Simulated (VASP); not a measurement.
# Be12HCl in VASP: further runs, part 2 of 2

VASP 6.6.1. Earlier steps stand in the parts before.

**3. Single point, r2SCAN**

Input file POSCAR:

```
Be12HCl
1.0
    4.5800000000      0.0000000000      0.0000000000
    2.2900000000      3.9663960000      0.0000000000
    0.0000000000      0.0000000000     14.5884300000
Be Cl H
12 1 1
Direct
    0.0000000000      0.0000000000      0.0685474722
    0.5000000000      0.0000000000      0.0685474722
   -0.0000002521      0.5000005042      0.0685474722
    0.4999997479      0.5000005042      0.0685474722
   -0.1630880521      0.3296695539      0.1921865478
    0.3444607711      0.3770173225      0.1785456009
   -0.2045880105      0.8769926150      0.1918643747
    0.3265744833      0.8558903347      0.1869632305
   -0.0228821845     -0.0474234040      0.3271359564
    0.3937885138      0.0604579069      0.3243529290
   -0.0249789977      0.4879492617      0.3185812318
    0.4820918720      0.5129341599      0.2941440580
    0.6621751666      0.6986190991      0.5918525845
    0.4563090927      0.6108315962      0.5568111168
```

Input file INCAR.step1:

```
SYSTEM = Be12HCl
  ALGO = Normal
  EDIFF = 1E-5
  ENCUT = 580
  GGA = PE
  GGA_COMPAT = .False.
  ISMEAR = -1
  LASPH = .True.
  LCHARG = .False.
  LREAL = .False.
  LWAVE = .True.
  NBANDS = 29
  NELM = 120
  NELMDL = -8
  PREC = Accurate
  SIGMA = 0.1
```

Input file INCAR.step2:

```
SYSTEM = Be12HCl
  ALGO = Normal
  EDIFF = 1E-6
  ENCUT = 580
  GGA_COMPAT = .False.
  ISIF = 2
  ISMEAR = -1
  ISTART = 1
  LASPH = .True.
  LCHARG = .False.
  LMIXTAU = .True.
  LREAL = .False.
  LWAVE = .False.
  METAGGA = R2SCAN
  NBANDS = 29
  NELM = 120
  PREC = Accurate
  SIGMA = 0.1
```

Input file KPOINTS:

```
k-points
0
Gamma
  3 3 1
  0 0 0
```

Potentials or basis: VASP PAW PBE potentials, release 64 (Be, Cl, H).

Command:

```bash
$ cat potpaw_PBE.64/Be/POTCAR potpaw_PBE.64/Cl/POTCAR potpaw_PBE.64/H/POTCAR > POTCAR
$ cp INCAR.step1 INCAR
$ mpirun -np 1 vasp_std > vasp.out
$ cp INCAR.step2 INCAR
$ mpirun -np 1 vasp_std > vasp.out
```

OUTCAR:

```text
SYSTEM = Be12HCl
   EDIFF = 1E-6
   ENCUT = 580
   ISIF = 2
   ISMEAR = -1
   ISTART = 1
   LASPH = .True.
   LREAL = .False.
   METAGGA = R2SCAN
   NELM = 120
   PREC = Accurate

 ion  position               nearest neighbor table
   1  0.000  0.000  0.069-   8 2.16   7 2.23   5 2.23   4 2.29   3 2.29   2 2.29   2 2.29   4 2.29
                             3 2.29
   2  0.500  0.000  0.069-   8 2.14   7 2.15   6 2.20   4 2.29   3 2.29   1 2.29   1 2.29   3 2.29
                             4 2.29
   3  1.000  0.500  0.069-   6 2.12   5 2.24   1 2.29   2 2.29   4 2.29   4 2.29   1 2.29   2 2.29
                             7 2.34
   4  0.500  0.500  0.069-   6 1.95   8 2.23   5 2.24   2 2.29   1 2.29   3 2.29   3 2.29   2 2.29
                             1 2.29
   5  0.837  0.330  0.192-  12 2.05   6 2.16   7 2.17  11 2.19   8 2.21   1 2.23   3 2.24   4 2.24
                             8 2.38
   6  0.344  0.377  0.179-   4 1.95  12 2.01   3 2.12   8 2.16   5 2.16   7 2.20   2 2.20
   7  0.795  0.877  0.192-   2 2.15   5 2.17   6 2.20   8 2.20   1 2.23   9 2.23   3 2.34   8 2.39

   8  0.327  0.856  0.187-  12 2.07   2 2.14   6 2.16   1 2.16   7 2.20   5 2.21   4 2.23  10 2.30
                             5 2.38   7 2.39
   9  0.977  0.953  0.327-  11 2.14  10 2.20  12 2.23   7 2.23
  10  0.394  0.060  0.324-  11 1.94   9 2.20   8 2.30  12 2.34  12 2.37
  11  0.975  0.488  0.319-  10 1.94   9 2.14   5 2.19  12 2.23
  12  0.482  0.513  0.294-   6 2.01   5 2.05   8 2.07   9 2.23  11 2.23  10 2.34  10 2.37
  13  0.662  0.699  0.592-  14 1.30
  14  0.456  0.611  0.557-  13 1.30

  LATTYP: Found a hexagonal cell.
 ALAT       =     4.5799996975
 C/A-ratio  =     3.1852469353

  Lattice vectors:

 A1 = (  -2.2900000000,  -3.9663960000,   0.0000000000)
 A2 = (   4.5800000000,   0.0000000000,   0.0000000000)
 A3 = (   0.0000000000,   0.0000000000,  14.5884300000)

Analysis of symmetry for initial positions (statically):
=====================================================================
 Subroutine PRICEL returns:
[... 162 lines left out ...]
   NGX = 17   NGY = 17   NGZ = 57

 number of electron      32.0000000 magnetization

 Free energy of the ion-electron system (eV)
  ---------------------------------------------------
  ext. energy  EPLUGINS =         0.00000000
  ---------------------------------------------------
  free energy    TOTEN  =       -56.89813383 eV

  energy without entropy =      -56.77842916  energy(sigma->0) =      -56.83828150

 E-fermi :  -0.1820     XC(G=0):  -6.5780

 val. band max:       -0.1910347519   @ k =   0.0000   0.3333   0.0000
 cond. band min:      -0.0591666841   @ k =   0.3333   0.0000   0.0000
 fundamental gap:      0.1318680678
 Fermi energy:        -0.1819545467

 k-point     1 :       0.0000    0.0000    0.0000
  band No.  band energies     occupation
      1     -17.1614      2.00000
      2     -10.6370      2.00000
      3      -8.2366      2.00000
      4      -7.0539      2.00000
      5      -4.4549      2.00000
      6      -4.1087      2.00000
[... 144 lines left out ...]
     27       6.7623      0.00000
     28       7.5087      0.00000
 [bands above 28 left out]

------------------------ aborting loop because EDIFF is reached ----------------------------------------

  FORCE on cell =-STRESS in cart. coord.  units (eV):
  Direction    XX          YY          ZZ          XY          YZ          ZX
  --------------------------------------------------------------------------------------
  -------------------------------------------------------------------------------------
  Total       -5.1435179     -9.9339425      4.1103884      1.6125987     -0.0010735      2.5600448
  in kB      -31.0957281    -60.0567905     24.8498252      9.7491509     -0.0064897     15.4770451
  external PRESSURE =     -22.1008978 kB  Pullay stress =       0.0000000 kB

 VOLUME and BASIS-vectors are now :
 -----------------------------------------------------------------------------
  energy-cutoff  :      580.00
  volume of cell :      265.01
      direct lattice vectors                 reciprocal lattice vectors
     4.580000000  0.000000000  0.000000000     0.218340611 -0.126059022  0.000000000
     2.290000000  3.966396000  0.000000000     0.000000000  0.252118044  0.000000000
     0.000000000  0.000000000 14.588430000     0.000000000  0.000000000  0.068547472

 POSITION                                       TOTAL-FORCE (eV/Angst)
 -----------------------------------------------------------------------------------
      0.00000      0.00000      1.00000        -0.241196     -0.017238     -0.135104
      2.29000      0.00000      1.00000         0.062957      0.068428     -0.532254
      5.72500      1.98320      1.00000        -0.300710      0.269378     -0.436954
      3.43500      1.98320      1.00000         0.629329      0.255004     -1.078102
      4.58800      1.30760      2.80370         0.364096      0.325658     -0.350898
      2.44100      1.49540      2.60470        -1.925450     -0.813111      1.140093
      5.65130      3.47850      2.79900         0.325455     -0.716560      0.484955
      3.45570      3.39480      2.72750        -0.178530      0.159168      0.140822
      6.65660      3.77830      4.77240         0.552200      1.355577     -0.471227
      1.94200      0.23980      4.73180         1.701800     -1.849236     -0.481862
      5.58300      1.93540      4.64760        -0.466571      1.216766     -0.160204
      3.38260      2.03450      4.29110        -0.522774     -0.252071      1.903487
      4.63260      2.77100      8.63420        -0.570948     -0.156002     -0.242894
      3.48870      2.42280      8.12300         0.570342      0.154239      0.220142
 -----------------------------------------------------------------------------------
    total drift:                               -0.000075     -0.000219      0.001022

  FREE ENERGIE OF THE ION-ELECTRON SYSTEM (eV)
  ---------------------------------------------------
  free  energy   TOTEN  =       -56.8981338316 eV

  energy  without entropy=      -56.7784291619  energy(sigma->0) =      -56.83828150
```

OUTCAR.step1:

```text
SYSTEM = Be12HCl
   EDIFF = 1E-5
   ENCUT = 580
   GGA = PE
   ISMEAR = -1
   LASPH = .True.
   LREAL = .False.
   NELM = 120
[... 408 lines left out ...]
      3.38260      2.03450      4.29110        -0.485521     -0.222853      1.813265
      4.63260      2.77100      8.63420        -0.343460     -0.086099     -0.118326
      3.48870      2.42280      8.12300         0.344967      0.085802      0.127199
 -----------------------------------------------------------------------------------
    total drift:                                0.001309      0.000257     -0.002329

  FREE ENERGIE OF THE ION-ELECTRON SYSTEM (eV)
  ---------------------------------------------------
  free  energy   TOTEN  =       -45.8229154638 eV

  energy  without entropy=      -45.6946055776  energy(sigma->0) =      -45.75876052
```

It took 7.7 min on 1 thread of AMD EPYC (Zen 3), shared host; peak memory 0.39 GiB.

What came out:

```yaml
Free_energy: -56.8981 eV
Largest_force: 2.559 eV/Å
Band_gap_on_the_k_mesh: zero (bands 16 and 17 overlap by 2.06 eV)
```

Forces in eV/Å, atoms in the order of the input:
```
Be  -0.241 -0.017 -0.135
Be   0.063  0.068 -0.532
Be  -0.301  0.269 -0.437
Be   0.629  0.255 -1.078
Be   0.364  0.326 -0.351
Be  -1.925 -0.813  1.140
Be   0.325 -0.717  0.485
Be  -0.179  0.159  0.141
Be   0.552  1.356 -0.471
Be   1.702 -1.849 -0.482
Be  -0.467  1.217 -0.160
Be  -0.523 -0.252  1.903
Cl  -0.571 -0.156 -0.243
H    0.570  0.154  0.220
```

Caveat: the k points lie up to 0.53 Å⁻¹ apart, too coarse for converged energies and pressures of a metal; the atoms stand as in a frame of molecular dynamics; there is no dipole correction, which matters where the two faces differ; the PAW data sets were made with another functional, which shifts forces and pressure a little.

The gap in the log of VASP goes by the Fermi energy; the results here count the filled bands.